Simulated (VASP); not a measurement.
Input of a VASP 6.6.1 run:

The input INCAR:

```
SYSTEM = ReAu2
PREC = Accurate
ENCUT = 520
EDIFF = 1E-6
ISMEAR = -1
SIGMA = 0.1
LREAL = .False.
LASPH = .True.
NELM = 80
ALGO = Normal
ISIF = 2
LWAVE = .False.
LCHARG = .True.
GGA = RE
LELF = .True.
LVHAR = .True.
NBANDS = 22
```

KPOINTS

```
regular mesh
0
Gamma
  6 6 4
  0 0 0
```

POSCAR

```
ReAu2
1.0
    3.2170500000      0.0000000000      0.0000000000
   -1.6085250000      2.7860530000      0.0000000000
    0.0000000000      0.0000000000      5.2436810000
Au Re
2 1
Direct
    0.3333300000      0.6666700000      0.2610000000
    0.6666700000      0.3333300000      0.7960000000
    0.0000000000      0.0000000000      0.0280000000
```

Potentials or basis: VASP PAW PBE potentials, release 64 (Au, Re).

Run with:

```sh
$ cat potpaw_PBE.64/Au/POTCAR potpaw_PBE.64/Re/POTCAR > POTCAR
$ mpirun -np 1 vasp_std > vasp.out
```

Q: Predict the largest force.

A: 15.118 eV/Å.

Q: Estimate the band gap on the k mesh.

A: Zero (an odd number of electrons rules out a gap without spin polarisation).

Q: Estimate the pressure.

A: 144.3 GPa.

Forces on the atoms (eV/Å):
```
Au    0.001   0.000  15.002
Au   -0.001   0.000 -15.118
Re    0.000   0.000   0.116
```

Caveat: the k points lie up to 0.38 Å⁻¹ apart, too coarse for converged energies and pressures of a metal; the PAW data sets were made with another functional, which shifts forces and pressure a little; spin-orbit coupling is left out, which moves the levels of the heavy elements.

The revPBE single point behind this (3 atoms in its input) took 31 s on one MPI rank of AMD EPYC 9R45 (Zen 5). The host was shared with other jobs, which can slow a run.
